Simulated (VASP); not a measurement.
# As (Cmce) in VASP: further runs

The runs below take As through single point, with PBEsol.

All numbers are computed with VASP 6.6.1; they aren't measurements. Logs are shortened: lines on timing, memory, paths and dates and some standing lists are left out, and cuts for length are marked.

## (1) The cell of the first run

It takes space group Cmce (No. 64, orthorhombic). The conventional cell has a = 3.650 Å, b = 11.000 Å, c = 4.470 Å, α = 90.00°, β = 90.00°, γ = 90.00°. Within 3.4 Å of As (site symmetry m) lie 5 As at 2.48 to 3.32 Å.

## (2) Single point, PBEsol

INCAR

```
ALGO = Normal
EDIFF = 1E-6
ENCUT = 510
GGA = PS
GGA_COMPAT = F
ISIF = 2
ISMEAR = -1
LASPH = T
LCHARG = T
LELF = T
LREAL = F
LVHAR = T
LWAVE = F
NBANDS = 38
NELM = 120
PREC = Accurate
SIGMA = 0.05
```

KPOINTS

```
k-points
0
Gamma
  8 8 6
```

POSCAR

```
As
1.0
    1.8250000000     -5.5000000000      0.0000000000
    1.8250000000      5.5000000000      0.0000000000
    0.0000000000      0.0000000000      4.4700000000
As
4
Direct
    0.3900000000      0.6100000000      0.5600000000
    0.8900000000      0.1100000000      0.9400000000
    0.6100000000      0.3900000000      0.4400000000
    0.1100000000      0.8900000000      0.0600000000
```

Potentials or basis: VASP PAW PBE potentials, release 64 (As_d).

Launch:

```
> cat potpaw_PBE.64/As_d/POTCAR > POTCAR
> mpirun -np 1 vasp_std > vasp.out
```

OUTCAR:

```text
EDIFF = 1E-6
   ENCUT = 510
   GGA = PS
   ISIF = 2
   ISMEAR = -1
   LASPH = T
   LREAL = F
   NELM = 120
   PREC = Accurate

 ion  position               nearest neighbor table
   1  0.390  0.610  0.560-   3 2.48   2 2.49   2 2.49
   2  0.890  0.110  0.940-   4 2.48   1 2.49   1 2.49
   3  0.610  0.390  0.440-   1 2.48   4 2.49   4 2.49
   4  0.110  0.890  0.060-   2 2.48   3 2.49   3 2.49

  LATTYP: Found a base centered orthorhombic cell.
 ALAT       =     3.6500000000
 B/A-ratio  =     3.0136986301
 C/A-ratio  =     1.2246575342

  Lattice vectors:

 A1 = (   1.8250000000,  -5.5000000000,   0.0000000000)
 A2 = (   1.8250000000,   5.5000000000,   0.0000000000)
 A3 = (   0.0000000000,   0.0000000000,   4.4700000000)

Analysis of symmetry for initial positions (statically):
=====================================================================
 Subroutine PRICEL returns:
 Original cell was already a primitive cell.

 Routine SETGRP: Setting up the symmetry group for a
 base centered orthorhombic supercell.

 Subroutine GETGRP returns: Found  8 space group operations
 (whereof  4 operations were pure point group operations)
 out of a pool of  8 trial point group operations.

The static configuration has the point symmetry C_2h.
 The point group associated with its full space group is D_2h.

Analysis of symmetry for dynamics (positions and initial velocities):
=====================================================================
 Subroutine PRICEL returns:
 Original cell was already a primitive cell.

 Routine SETGRP: Setting up the symmetry group for a
 base centered orthorhombic supercell.

 Subroutine GETGRP returns: Found  8 space group operations
 (whereof  4 operations were pure point group operations)
 out of a pool of  8 trial point group operations.

The dynamic configuration has the point symmetry C_2h.
 The point group associated with its full space group is D_2h.

 Subroutine INISYM returns: Found  8 space group operations
 (whereof  4 operations are pure point group operations),
 and found     1 'primitive' translations

----------------------------------------------------------------------------------------

                                     Primitive cell

  volume of cell :      89.7353

  direct lattice vectors                    reciprocal lattice vectors
     1.825000000 -5.500000000  0.000000000     0.273972603 -0.090909091  0.000000000
     1.825000000  5.500000000  0.000000000     0.273972603  0.090909091  0.000000000
     0.000000000  0.000000000  4.470000000     0.000000000  0.000000000  0.223713647

  length of vectors
     5.794879205  5.794879205  4.470000000     0.288661480  0.288661480  0.223713647

  position of ions in fractional coordinates (direct lattice)
     0.390000000  0.610000000  0.560000000
     0.890000000  0.110000000  0.940000000
     0.610000000  0.390000000  0.440000000
     0.110000000  0.890000000  0.060000000

  ion indices of the primitive-cell ions
   primitive index   ion index
                 1           1
                 2           2
                 3           3
                 4           4

----------------------------------------------------------------------------------------

 KPOINTS: k-points

Automatic generation of k-mesh.
 Grid dimensions read from file:
 generate k-points for:    8    8    6

 Generating k-lattice:

  Cartesian coordinates                     Fractional coordinates (reciprocal lattice)
     0.034246575 -0.011363636  0.000000000     0.125000000 -0.000000000  0.000000000
     0.034246575  0.011363636  0.000000000    -0.000000000  0.125000000  0.000000000
     0.000000000  0.000000000  0.037285608     0.000000000  0.000000000  0.166666667

  Length of vectors
     0.036082685  0.036082685  0.037285608

  Shift w.r.t. Gamma in fractional coordinates (k-lattice)
     0.000000000  0.000000000  0.000000000

 Subroutine IBZKPT returns following result:
 ===========================================

 Found     84 irreducible k-points:

 Following reciprocal coordinates:
            Coordinates               Weight
  0.000000  0.000000  0.000000      1.000000
  0.125000 -0.000000  0.000000      4.000000
  0.250000 -0.000000  0.000000      4.000000
  0.375000 -0.000000  0.000000      4.000000
  0.500000 -0.000000  0.000000      2.000000
  0.125000  0.125000  0.000000      2.000000
[... 16 lines left out ...]
  0.125000 -0.000000  0.166667      8.000000
  0.250000 -0.000000  0.166667      8.000000
 [... further k-points ...]
   k-points           NKPTS =     84   k-points in BZ     NKDIM =     84   number of bands    NBANDS=     38
   number of dos      NEDOS =    301   number of ions     NIONS =      4
   total plane-waves  NPLWV =  82944
   dimension x,y,z NGX =    48 NGY =   48 NGZ =   36
   dimension x,y,z NGXF=    96 NGYF=   96 NGZF=   72
   ions per type =               4
   NGX,Y,Z   is equivalent  to a cutoff of  13.77, 13.77, 13.39 a.u.
   NGXF,Y,Z  is equivalent  to a cutoff of  27.54, 27.54, 26.78 a.u.
 SYSTEM =  unknown system
   PREC   = accura    normal or accurate (medium, high low for compatibility)
   ISTART =      0    job   : 0-new  1-cont  2-samecut
   ICHARG =      2    charge: 1-file 2-atom 10-const
   ISPIN  =      1    spin polarized calculation?
   LNONCOLLINEAR =      F non collinear calculations
   LSORBIT =      F    spin-orbit coupling
   LASPH  =      T    aspherical Exc in radial PAW
   ENCUT  =  510.0 eV  37.48 Ry    6.12 a.u.  10.67 10.67  8.23*2*pi/ulx,y,z
   NELM   =    120;   NELMIN=  2; NELMDL= -5     # of ELM steps
   EDIFF  = 0.1E-05   stopping-criterion for ELM
   LREAL  =      F    real-space projection
   EDIFFG = 0.1E-04   stopping-criterion for IOM
   NSW    =      0    number of steps for IOM
   IBRION =     -1    ionic relax: 0-MD 1-quasi-New 2-CG
   NFREE  =      0    steps in history (QN), initial steepest desc. (CG)
   ISIF   =      2    stress and relaxation
   ISYM   =      2    0-nonsym 1-usesym 2-fastsym
   POTIM  = 0.5000    time-step for ionic-motion
   TEBEG  =    0.0;   TEEND  =   0.0 temperature during run
   PSTRESS=    0.0 pullay stress
   NELECT =      60.0000    total number of electrons
   NUPDOWN=      -1.0000    fix difference up-down
   EMIN   =  10.00;   EMAX   =-10.00  energy-range for DOS
   EFERMI =   0.00;   METHOD = LEGACY
   ISMEAR =    -1;   SIGMA  =   0.05  broadening in eV -4-tet -1-fermi 0-gaus
   EFERMI_NEDOS =   21; number of points for ismear=-14 and -15
   IALGO  =     38    algorithm
   IMIX   =      4    mixing-type and parameters
     AMIX     =   0.40;   BMIX     =  1.00
     AMIX_MAG =   1.60;   BMIX_MAG =  1.00
  volume/ion in A,a.u.               =      22.43       151.39
  Fermi-wavevector in a.u.,A,eV,Ry     =   1.431542  2.705223 27.882606  2.049314
  Thomas-Fermi vector in A             =   2.551268
   LORBIT       =      0    0 simple, 1 ext, 2 COOP (PROOUT), +10 PAW based schemes
   GGA     = PS    functional components
   LHFCALC =     F    Hartree Fock is set to
   AEXX    =    0.0000 exact exchange contribution
   IVDW    =     0    specifies the selected vdW correction
   LEPSILON=     F    determine dielectric tensor
   LRPA    =     F    only Hartree local field effects (RPA)
 non-spin polarized calculation
  energy-cutoff  :      510.00
  volume of cell :       89.74
 maximum number of plane-waves:      2379
 NGX is ok and might be reduce to    48

 number of electron      60.0000011 magnetization

 Free energy of the ion-electron system (eV)
  ---------------------------------------------------
  ext. energy  EPLUGINS =         0.00000000
  ---------------------------------------------------
  free energy    TOTEN  =       -20.31429519 eV

  energy without entropy =      -20.31100913  energy(sigma->0) =      -20.31265216

 E-fermi :   3.0635     XC(G=0): -10.6130

 val. band max:        3.0343920588   @ k =  -0.3750   0.3750   0.0000
 cond. band min:       3.0677309094   @ k =   0.5000   0.5000   0.3333
 fundamental gap:      0.0333388505
 Fermi energy:         3.0634880236

 k-point     1 :       0.0000    0.0000    0.0000
  band No.  band energies     occupation
      1     -32.8882      2.00000
      2     -32.8856      2.00000
      3     -32.8684      2.00000
      4     -32.8425      2.00000
      5     -32.8355      2.00000
      6     -32.8053      2.00000
[... 30 lines left out ...]
     37      10.1206      0.00000
     38      10.2483      0.00000

 k-point     2 :       0.1250   -0.0000    0.0000
  band No.  band energies     occupation
      1     -32.8858      2.00000
      2     -32.8814      2.00000
      3     -32.8678      2.00000
      4     -32.8399      2.00000
      5     -32.8328      2.00000
      6     -32.8083      2.00000
[... 30 lines left out ...]
     37       9.0220      0.00000
     38      10.0599      0.00000

 k-point     3 :       0.2500   -0.0000    0.0000
  band No.  band energies     occupation
      1     -32.8794      2.00000
      2     -32.8694      2.00000
      3     -32.8663      2.00000
      4     -32.8340      2.00000
      5     -32.8257      2.00000
      6     -32.8080      2.00000
[... 30 lines left out ...]
     37       9.2143      0.00000
     38       9.9822      0.00000

 k-point     4 :       0.3750   -0.0000    0.0000
  band No.  band energies     occupation
      1     -32.8716      2.00000
      2     -32.8652      2.00000
      3     -32.8511      2.00000
      4     -32.8285      2.00000
      5     -32.8172      2.00000
      6     -32.8122      2.00000
[... 30 lines left out ...]
     37      10.2852      0.00000
     38      10.5252      0.00000
[... 703 lines left out ...]
      4     -32.8431      2.00000
      5     -32.8350      2.00000
      6     -32.8123      2.00000
[... 30 lines left out ...]
     37       9.6497      0.00000
     38      10.5607      0.00000

 k-point    23 :       0.1250   -0.0000    0.1667
  band No.  band energies     occupation
      1     -32.8844      2.00000
      2     -32.8808      2.00000
      3     -32.8650      2.00000
      4     -32.8407      2.00000
      5     -32.8324      2.00000
      6     -32.8127      2.00000
[... 30 lines left out ...]
     37       9.7101      0.00000
     38      10.4154      0.00000

 k-point    24 :       0.2500   -0.0000    0.1667
  band No.  band energies     occupation
      1     -32.8784      2.00000
      2     -32.8725      2.00000
      3     -32.8608      2.00000
      4     -32.8357      2.00000
      5     -32.8257      2.00000
      6     -32.8118      2.00000
[... 30 lines left out ...]
     37       9.2644      0.00000
     38      10.5032      0.00000

 [... further k-points ...]
[... 5 lines left out ...]
  --------------------------------------------------------------------------------------
  -------------------------------------------------------------------------------------
  Total        0.3506458     -0.0881800     -0.6020675      0.0000000      0.0000000      0.0000000
  in kB        6.2606028     -1.5744088    -10.7496099      0.0000000      0.0000000      0.0000000
  external PRESSURE =      -2.0211386 kB  Pullay stress =       0.0000000 kB

 VOLUME and BASIS-vectors are now :
 -----------------------------------------------------------------------------
  energy-cutoff  :      510.00
  volume of cell :       89.74
      direct lattice vectors                 reciprocal lattice vectors
     1.825000000 -5.500000000  0.000000000     0.273972603 -0.090909091  0.000000000
     1.825000000  5.500000000  0.000000000     0.273972603  0.090909091  0.000000000
     0.000000000  0.000000000  4.470000000     0.000000000  0.000000000  0.223713647

 POSITION                                       TOTAL-FORCE (eV/Angst)
 -----------------------------------------------------------------------------------
      1.82500      1.21000      2.50320         0.000000      0.061061      0.092503
      1.82500     -4.29000      4.20180         0.000000      0.061061     -0.092503
      1.82500     -1.21000      1.96680         0.000000     -0.061061     -0.092503
      1.82500      4.29000      0.26820         0.000000     -0.061061      0.092503
 -----------------------------------------------------------------------------------
    total drift:                               -0.000000      0.000000     -0.000000

  FREE ENERGIE OF THE ION-ELECTRON SYSTEM (eV)
  ---------------------------------------------------
  free  energy   TOTEN  =       -20.3142951885 eV

  energy  without entropy=      -20.3110091261  energy(sigma->0) =      -20.31265216
```

Run time: 3.3 min. Hardware: 1 thread of AMD EPYC 9R45 (Zen 5), shared host; peak memory 0.36 GiB.

Results:

| Item | Value |
| --- | --- |
| Free energy | -20.3143 eV |
| Pressure | -0.2 GPa |
| Largest force | 0.111 eV/Å |

Forces on the atoms (eV/Å):
```
As   0.000  0.061  0.093
As   0.000  0.061 -0.093
As   0.000 -0.061 -0.093
As   0.000 -0.061  0.093
```

Stress tensor (GPa, compression positive):
```
 0.63  0.00  0.00
 0.00 -0.16  0.00
 0.00  0.00 -1.07
```

Caveat: the PAW data sets were made with another functional, which shifts forces and pressure a little.

## (3) Single point, PBEsol

This run uses another cell than the first one, of 21.54 Å³/atom.

INCAR

```
SYSTEM = As
PREC = Accurate ; ENCUT = 510
EDIFF = 1E-6 ; ISMEAR = -1
SIGMA = 0.05 ; LREAL = .False.
LASPH = .True. ; NELM = 120
ALGO = Normal ; ISIF = 2
LWAVE = .False. ; LCHARG = .False.
GGA = PS ; NBANDS = 38
GGA_COMPAT = .False.
```

KPOINTS

```
Automatic mesh
0
Gamma
  8 8 6
  0 0 0
```

POSCAR

```
As
1.0
    1.8003348143     -5.4256665635      0.0000000000
    1.8003348143      5.4256665635      0.0000000000
    0.0000000000      0.0000000000      4.4095871889
As
4
Direct
    0.3900000000      0.6100000000      0.5600000000
    0.8900000000      0.1100000000      0.9400000000
    0.6100000000      0.3900000000      0.4400000000
    0.1100000000      0.8900000000      0.0600000000
```

Potentials or basis: VASP PAW PBE potentials, release 64 (As_d).

Launch:

```
> cat potpaw_PBE.64/As_d/POTCAR > POTCAR
> mpirun -np 1 vasp_std > vasp.out
```

OUTCAR:

```text
SYSTEM = As
   PREC = Accurate
   ENCUT = 510
   EDIFF = 1E-6
   ISMEAR = -1
   LREAL = .False.
   LASPH = .True.
   NELM = 120
   ISIF = 2
   GGA = PS

 ion  position               nearest neighbor table
   1  0.390  0.610  0.560-   3 2.45   2 2.46   2 2.46
   2  0.890  0.110  0.940-   4 2.45   1 2.46   1 2.46
   3  0.610  0.390  0.440-   1 2.45   4 2.46   4 2.46
   4  0.110  0.890  0.060-   2 2.45   3 2.46   3 2.46

  LATTYP: Found a base centered orthorhombic cell.
 ALAT       =     3.6006696286
 B/A-ratio  =     3.0136986301
 C/A-ratio  =     1.2246575342

  Lattice vectors:

 A1 = (   1.8003348143,  -5.4256665635,   0.0000000000)
 A2 = (   1.8003348143,   5.4256665635,   0.0000000000)
 A3 = (   0.0000000000,   0.0000000000,   4.4095871889)

Analysis of symmetry for initial positions (statically):
=====================================================================
 Subroutine PRICEL returns:
 Original cell was already a primitive cell.

 Routine SETGRP: Setting up the symmetry group for a
 base centered orthorhombic supercell.
[... 169 lines left out ...]

  energy without entropy =      -20.28134083  energy(sigma->0) =      -20.28331314

 E-fermi :   3.4224     XC(G=0): -10.8189

 val. band max:        3.4119061193   @ k =   0.5000   0.3750   0.0000
 cond. band min:       3.4433115453   @ k =  -0.3750   0.3750   0.0000
 fundamental gap:      0.0314054260
 Fermi energy:         3.4224437045

 k-point     1 :       0.0000    0.0000    0.0000
  band No.  band energies     occupation
      1     -32.5852      2.00000
      2     -32.5828      2.00000
      3     -32.5656      2.00000
      4     -32.5335      2.00000
      5     -32.5258      2.00000
      6     -32.4946      2.00000
[... 973 lines left out ...]
     37       9.6339      0.00000
     38      10.9334      0.00000

 [... further k-points ...]

------------------------ aborting loop because EDIFF is reached ----------------------------------------

  FORCE on cell =-STRESS in cart. coord.  units (eV):
  Direction    XX          YY          ZZ          XY          YZ          ZX
  --------------------------------------------------------------------------------------
  -------------------------------------------------------------------------------------
  Total        2.1152587      1.5465389      0.9468111      0.0000000     -0.0000000      0.0000000
  in kB       39.3404906     28.7631944     17.6091995      0.0000000     -0.0000000      0.0000000
  external PRESSURE =      28.5709615 kB  Pullay stress =       0.0000000 kB

 VOLUME and BASIS-vectors are now :
 -----------------------------------------------------------------------------
  energy-cutoff  :      510.00
  volume of cell :       86.15
      direct lattice vectors                 reciprocal lattice vectors
     1.800334814 -5.425666564  0.000000000     0.277726119 -0.092154576  0.000000000
     1.800334814  5.425666564  0.000000000     0.277726119  0.092154576  0.000000000
     0.000000000  0.000000000  4.409587189     0.000000000  0.000000000  0.226778598

 POSITION                                       TOTAL-FORCE (eV/Angst)
 -----------------------------------------------------------------------------------
      1.80033      1.19365      2.46937         0.000000      0.326841     -0.127748
      1.80033     -4.23202      4.14501         0.000000      0.326841      0.127748
      1.80033     -1.19365      1.94022         0.000000     -0.326841      0.127748
      1.80033      4.23202      0.26458         0.000000     -0.326841     -0.127748
 -----------------------------------------------------------------------------------
    total drift:                               -0.000000     -0.000000     -0.000000

  FREE ENERGIE OF THE ION-ELECTRON SYSTEM (eV)
  ---------------------------------------------------
  free  energy   TOTEN  =       -20.2852854456 eV

  energy  without entropy=      -20.2813408343  energy(sigma->0) =      -20.28331314
```

Wall time 2 min (1 thread of Intel Xeon 6975P-C (Granite Rapids), shared host); peak memory 0.34 GiB.

What came out:

```yaml
Free_energy: -20.2853 eV
Pressure: 2.9 GPa
Largest_force: 0.351 eV/Å
Band_gap_on_the_k_mesh: zero (bands 30 and 31 overlap by 0.05 eV)
```

Forces on the atoms (eV/Å):
```
As   0.000  0.327 -0.128
As   0.000  0.327  0.128
As   0.000 -0.327  0.128
As   0.000 -0.327 -0.128
```

Stress tensor (GPa, compression positive):
```
3.93 0.00 0.00
0.00 2.88 0.00
0.00 0.00 1.76
```

Levels at points of the mesh, in eV from the Fermi level:
| k point | band 26 | band 27 | band 28 | band 29 | band 30 | band 31 | band 32 | band 33 | band 34 | band 35 |
| --- | --- | --- | --- | --- | --- | --- | --- | --- | --- | --- |
| (0.00, 0.00, 0.00) | -4.53 | -3.14 | -2.35 | -1.92 | -1.09 | 1.96 | 1.98 | 2.53 | 3.53 | 5.05 |
| (0.50, 0.00, 0.00) | -3.95 | -2.58 | -2.58 | -2.46 | -2.46 | 0.80 | 0.80 | 1.02 | 1.02 | 3.33 |
| (0.50, 0.50, 0.00) | -4.63 | -3.52 | -1.74 | -1.27 | -0.42 | 0.21 | 1.85 | 2.49 | 3.15 | 5.02 |
| (0.00, 0.00, 0.50) | -4.54 | -2.04 | -2.04 | -0.58 | -0.58 | 1.12 | 1.12 | 2.11 | 2.11 | 5.25 |
| (0.50, 0.00, 0.50) | -5.67 | -4.86 | -4.86 | -1.88 | -1.88 | 1.96 | 1.96 | 4.81 | 4.81 | 6.64 |
| (0.50, 0.50, 0.50) | -2.17 | -1.90 | -1.90 | -1.11 | -1.11 | 1.46 | 1.46 | 1.94 | 1.94 | 2.68 |

Caveat: the PAW data sets were made with another functional, which shifts forces and pressure a little.

The gap in the log of VASP goes by the Fermi energy; the results here count the filled bands.